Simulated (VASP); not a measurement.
# Al3Ni3N in VASP: single point with PBEsol

Aim: the single point of Al3Ni3N with PBEsol.

Program: VASP 6.6.1. These are calculated values, not measurements. Logs are shortened: lines on timing, memory, paths and dates and some standing lists are left out, and cuts for length are marked.

## (1) The cell of the first run

The cell holds a slab with vacuum, 7 atoms: a = 2.862 Å, b = 2.862 Å, c = 26.155 Å, α = 90.00°, β = 90.00°, γ = 90.00°.

## (2) Single point, PBEsol

The input, INCAR:

```
PREC = Accurate ; ENCUT = 520
EDIFF = 1E-7 ; ISMEAR = 0
SIGMA = 0.1 ; LREAL = F
LASPH = T ; NELM = 100
ALGO = Normal ; ISIF = 2
LWAVE = F ; LCHARG = T
LDIPOL = T ; IDIPOL = 3
DIPOL = 0.5 0.5 0.491 ; GGA = PS
LELF = T ; LVHAR = T
LVACPOTAV = T ; NBANDS = 31
```

The input, KPOINTS:

```
Automatic mesh
0
Gamma
  10 10 1
```

The input, POSCAR:

```
Al3Ni3N
1.0
    2.8621655562      0.0000000000      0.0000000000
    0.0000000000      2.8621655562      0.0000000000
    0.0000000000      0.0000000000     26.1554138905
Ni Al N
3 3 1
Direct
    0.5000000000      0.5000000000      0.3249805198
    0.5000000000      0.5000000000      0.4344097021
    0.5000000000      0.5000000000      0.5461082211
    0.0000000000      0.0000000000      0.3796951109
    0.0000000000      0.0000000000      0.4892465812
    0.0000000000      0.0000000000      0.5974673309
    0.0000000000      0.0000000000      0.6679574662
```

Potentials or basis: VASP PAW PBE potentials, release 64 (Ni, Al, N).

Launch:

```console
$ cat potpaw_PBE.64/Ni/POTCAR potpaw_PBE.64/Al/POTCAR potpaw_PBE.64/N/POTCAR > POTCAR
$ mpirun -np 1 vasp_std > vasp.out
```

OUTCAR:

```text
PREC = Accurate
   ENCUT = 520
   EDIFF = 1E-7
   ISMEAR = 0
   LREAL = F
   LASPH = T
   NELM = 100
   ISIF = 2
   GGA = PS

 ion  position               nearest neighbor table
   1  0.500  0.500  0.325-   4 2.48   4 2.48   4 2.48   4 2.48   2 2.86
   2  0.500  0.500  0.434-   4 2.48   4 2.48   4 2.48   4 2.48   5 2.48   5 2.48   5 2.48   5 2.48
                             1 2.86   3 2.92
   3  0.500  0.500  0.546-   6 2.43   6 2.43   6 2.43   6 2.43   5 2.51   5 2.51   5 2.51   5 2.51
                             2 2.92
   4  0.000  0.000  0.380-   1 2.48   1 2.48   1 2.48   1 2.48   2 2.48   2 2.48   2 2.48   2 2.48
                             5 2.87
   5  0.000  0.000  0.489-   2 2.48   2 2.48   2 2.48   2 2.48   3 2.51   3 2.51   3 2.51   3 2.51
                             6 2.83   4 2.87
   6  0.000  0.000  0.597-   7 1.84   3 2.43   3 2.43   3 2.43   3 2.43   5 2.83
   7  0.000  0.000  0.668-   6 1.84

  LATTYP: Found a simple tetragonal cell.
 ALAT       =     2.8621655562
 C/A-ratio  =     9.1383301828

  Lattice vectors:

 A1 = (   2.8621655562,   0.0000000000,   0.0000000000)
 A2 = (   0.0000000000,   2.8621655562,   0.0000000000)
 A3 = (   0.0000000000,   0.0000000000,  26.1554138905)

Analysis of symmetry for initial positions (statically):
=====================================================================
 Subroutine PRICEL returns:
 Original cell was already a primitive cell.

 Routine SETGRP: Setting up the symmetry group for a
 simple tetragonal supercell.

 Subroutine GETGRP returns: Found  8 space group operations
 (whereof  8 operations were pure point group operations)
 out of a pool of 16 trial point group operations.

The static configuration has the point symmetry C_4v.

Analysis of symmetry for dynamics (positions and initial velocities):
=====================================================================
 Subroutine PRICEL returns:
 Original cell was already a primitive cell.

 Routine SETGRP: Setting up the symmetry group for a
 simple tetragonal supercell.

 Subroutine GETGRP returns: Found  8 space group operations
 (whereof  8 operations were pure point group operations)
 out of a pool of 16 trial point group operations.

The dynamic configuration has the point symmetry C_4v.

 Subroutine INISYM returns: Found  8 space group operations
 (whereof  8 operations are pure point group operations),
 and found     1 'primitive' translations

----------------------------------------------------------------------------------------

                                     Primitive cell

  volume of cell :     214.2649

  direct lattice vectors                    reciprocal lattice vectors
     2.862165556  0.000000000  0.000000000     0.349385799  0.000000000  0.000000000
     0.000000000  2.862165556  0.000000000     0.000000000  0.349385799  0.000000000
     0.000000000  0.000000000 26.155413891     0.000000000  0.000000000  0.038233002

  length of vectors
     2.862165556  2.862165556 26.155413891     0.349385799  0.349385799  0.038233002

  position of ions in fractional coordinates (direct lattice)
     0.500000000  0.500000000  0.324980520
     0.500000000  0.500000000  0.434409702
     0.500000000  0.500000000  0.546108221
     0.000000000  0.000000000  0.379695111
     0.000000000  0.000000000  0.489246581
     0.000000000  0.000000000  0.597467331
     0.000000000  0.000000000  0.667957466

  ion indices of the primitive-cell ions
   primitive index   ion index
                 1           1
                 2           2
                 3           3
                 4           4
                 5           5
                 6           6
                 7           7

----------------------------------------------------------------------------------------

 KPOINTS: Automatic mesh

Automatic generation of k-mesh.
 Grid dimensions read from file:
 generate k-points for:   10   10    1

 Generating k-lattice:

  Cartesian coordinates                     Fractional coordinates (reciprocal lattice)
     0.034938580  0.000000000  0.000000000     0.100000000  0.000000000  0.000000000
     0.000000000  0.034938580  0.000000000     0.000000000  0.100000000  0.000000000
     0.000000000  0.000000000  0.038233002     0.000000000  0.000000000  1.000000000

  Length of vectors
     0.034938580  0.034938580  0.038233002

  Shift w.r.t. Gamma in fractional coordinates (k-lattice)
     0.000000000  0.000000000  0.000000000

 Subroutine IBZKPT returns following result:
 ===========================================

 Found     21 irreducible k-points:

 Following reciprocal coordinates:
            Coordinates               Weight
  0.000000  0.000000  0.000000      1.000000
  0.100000  0.000000  0.000000      4.000000
  0.200000  0.000000  0.000000      4.000000
  0.300000  0.000000  0.000000      4.000000
  0.400000  0.000000  0.000000      4.000000
  0.500000  0.000000  0.000000      2.000000
[... 13 lines left out ...]
  0.500000  0.400000  0.000000      4.000000
  0.500000  0.500000  0.000000      1.000000
   k-points           NKPTS =     21   k-points in BZ     NKDIM =     21   number of bands    NBANDS=     31
   number of dos      NEDOS =    301   number of ions     NIONS =      7
   total plane-waves  NPLWV = 112896
   dimension x,y,z NGX =    24 NGY =   24 NGZ =  196
   dimension x,y,z NGXF=    48 NGYF=   48 NGZF=  392
   ions per type =               3   3   1
   NGX,Y,Z   is equivalent  to a cutoff of  13.94, 13.94, 12.46 a.u.
   NGXF,Y,Z  is equivalent  to a cutoff of  27.88, 27.88, 24.92 a.u.
 SYSTEM =  unknown system
   PREC   = accura    normal or accurate (medium, high low for compatibility)
   ISTART =      0    job   : 0-new  1-cont  2-samecut
   ICHARG =      2    charge: 1-file 2-atom 10-const
   ISPIN  =      1    spin polarized calculation?
   LNONCOLLINEAR =      F non collinear calculations
   LSORBIT =      F    spin-orbit coupling
   LASPH  =      T    aspherical Exc in radial PAW
   ENCUT  =  520.0 eV  38.22 Ry    6.18 a.u.   5.32  5.32 48.63*2*pi/ulx,y,z
   NELM   =    100;   NELMIN=  2; NELMDL= -5     # of ELM steps
   EDIFF  = 0.1E-06   stopping-criterion for ELM
   LREAL  =      F    real-space projection
   EDIFFG = 0.1E-05   stopping-criterion for IOM
   NSW    =      0    number of steps for IOM
   IBRION =     -1    ionic relax: 0-MD 1-quasi-New 2-CG
   NFREE  =      0    steps in history (QN), initial steepest desc. (CG)
   ISIF   =      2    stress and relaxation
   ISYM   =      2    0-nonsym 1-usesym 2-fastsym
   POTIM  = 0.5000    time-step for ionic-motion
   TEBEG  =    0.0;   TEEND  =   0.0 temperature during run
   PSTRESS=    0.0 pullay stress
   NELECT =      44.0000    total number of electrons
   NUPDOWN=      -1.0000    fix difference up-down
   EMIN   =  10.00;   EMAX   =-10.00  energy-range for DOS
   EFERMI =   0.00;   METHOD = LEGACY
   ISMEAR =     0;   SIGMA  =   0.10  broadening in eV -4-tet -1-fermi 0-gaus
   EFERMI_NEDOS =   21; number of points for ismear=-14 and -15
   IALGO  =     38    algorithm
   IMIX   =      4    mixing-type and parameters
     AMIX     =   0.40;   BMIX     =  1.00
     AMIX_MAG =   1.60;   BMIX_MAG =  1.00
  volume/ion in A,a.u.               =      30.61       206.56
  Fermi-wavevector in a.u.,A,eV,Ry     =   0.965848  1.825188 12.692357  0.932862
  Thomas-Fermi vector in A             =   2.095599
   LORBIT       =      0    0 simple, 1 ext, 2 COOP (PROOUT), +10 PAW based schemes
   GGA     = PS    functional components
   LHFCALC =     F    Hartree Fock is set to
   AEXX    =    0.0000 exact exchange contribution
   IVDW    =     0    specifies the selected vdW correction
   LEPSILON=     F    determine dielectric tensor
   LRPA    =     F    only Hartree local field effects (RPA)
 non-spin polarized calculation
 Gauss-broadening in eV      SIGMA  =   0.10
  energy-cutoff  :      520.00
  volume of cell :      214.26
 maximum number of plane-waves:      5817
 NGX is ok and might be reduce to    24
   NGX = 11   NGY = 11   NGZ = 97

 dipolmoment           0.000000      0.000000     -0.190647 electrons x Angstroem

 number of electron      44.0000015 magnetization

 dipolmoment           0.000000      0.000000      0.189126 electrons x Angstroem

 Free energy of the ion-electron system (eV)
  ---------------------------------------------------
  ext. energy  EPLUGINS =         0.00000000
  ---------------------------------------------------
  free energy    TOTEN  =       -37.30340628 eV

  energy without entropy =      -37.27246072  energy(sigma->0) =      -37.28793350

 E-fermi :  -0.8820     XC(G=0):  -5.3099

 val. band max:       -0.9081398806   @ k =   0.3000   0.1000   0.0000
 cond. band min:      -0.8611468769   @ k =   0.5000   0.4000   0.0000
 fundamental gap:      0.0469930038
 Fermi energy:        -0.8819894313

 k-point     1 :       0.0000    0.0000    0.0000
  band No.  band energies     occupation
      1     -13.9686      2.00000
      2     -11.5946      2.00000
      3     -10.1607      2.00000
      4      -8.0729      2.00000
      5      -5.7445      2.00000
      6      -4.2971      2.00000
[... 23 lines left out ...]
     30       5.8132      0.00000
     31       6.8425      0.00000

 k-point     2 :       0.1000    0.0000    0.0000
  band No.  band energies     occupation
      1     -13.8941      2.00000
      2     -11.4119      2.00000
      3      -9.9861      2.00000
      4      -7.9198      2.00000
      5      -5.6208      2.00000
      6      -4.2278      2.00000
[... 23 lines left out ...]
     30       5.5449      0.00000
     31       6.0172      0.00000

 k-point     3 :       0.2000    0.0000    0.0000
  band No.  band energies     occupation
      1     -13.6901      2.00000
      2     -10.8692      2.00000
      3      -9.4699      2.00000
      4      -7.4795      2.00000
      5      -5.2747      2.00000
      6      -4.1975      2.00000
[... 601 lines left out ...]
     30       2.9827      0.00000
     31       3.9659      0.00000

 k-point    21 :       0.5000    0.5000    0.0000
  band No.  band energies     occupation
      1     -12.3666      2.00000
      2      -6.0264      2.00000
      3      -5.4712      2.00000
      4      -4.8063      2.00000
      5      -4.8063      2.00000
      6      -4.2335      2.00000
[... 23 lines left out ...]
     30       2.4882      0.00000
     31       3.7647      0.00000

------------------------ aborting loop because EDIFF is reached ----------------------------------------

  FORCE on cell =-STRESS in cart. coord.  units (eV):
  Direction    XX          YY          ZZ          XY          YZ          ZX
  --------------------------------------------------------------------------------------
  -------------------------------------------------------------------------------------
  Total       -4.5508774     -4.5508774      0.2908154      0.0000000      0.0000000     -0.0000000
  in kB      -34.0294254    -34.0294254      2.1745878      0.0000000      0.0000000     -0.0000000
  external PRESSURE =     -21.9614210 kB  Pullay stress =       0.0000000 kB

 VOLUME and BASIS-vectors are now :
 -----------------------------------------------------------------------------
  energy-cutoff  :      520.00
  volume of cell :      214.26
      direct lattice vectors                 reciprocal lattice vectors
     2.862165556  0.000000000  0.000000000     0.349385799  0.000000000  0.000000000
     0.000000000  2.862165556  0.000000000     0.000000000  0.349385799  0.000000000
     0.000000000  0.000000000 26.155413891     0.000000000  0.000000000  0.038233002

 POSITION                                       TOTAL-FORCE (eV/Angst)
 -----------------------------------------------------------------------------------
      1.43108      1.43108      8.50000         0.000000     -0.000000      0.749192
      1.43108      1.43108     11.36217         0.000000     -0.000000      0.408803
      1.43108      1.43108     14.28369         0.000000     -0.000000     -1.039669
      0.00000      0.00000      9.93108         0.000000     -0.000000     -1.043742
      0.00000      0.00000     12.79645         0.000000     -0.000000      0.009972
      0.00000      0.00000     15.62701         0.000000     -0.000000      0.882501
      0.00000      0.00000     17.47070         0.000000      0.000000      0.032943
 -----------------------------------------------------------------------------------
    total drift:                                0.000000     -0.000000      0.001524

  FREE ENERGIE OF THE ION-ELECTRON SYSTEM (eV)
  ---------------------------------------------------
  free  energy   TOTEN  =       -37.3034062762 eV

  energy  without entropy=      -37.2724607246  energy(sigma->0) =      -37.28793350

 vacuum level on the upper side and lower side of the slab         8.046         3.868
```

Run time: 5.1 min. Hardware: 1 thread of Intel Xeon 6975P-C (Granite Rapids), shared host; peak memory 0.38 GiB.

Results:

```
Free energy            : -37.3034 eV
Largest force          : 1.044 eV/Å
Band gap on the k mesh : zero (bands 22 and 23 overlap by 0.98 eV)
```

Forces on the atoms (eV/Å):
```
Ni   0.000  0.000  0.749
Ni   0.000  0.000  0.409
Ni   0.000  0.000 -1.040
Al   0.000  0.000 -1.044
Al   0.000  0.000  0.010
Al   0.000  0.000  0.883
N    0.000  0.000  0.033
```

Caveat: the PAW data sets were made with another functional, which shifts forces and pressure a little; the run has no spin polarisation. With open d or f shells a metallic result of PBEsol can be an artefact of self-interaction; +U or a hybrid may open a gap.
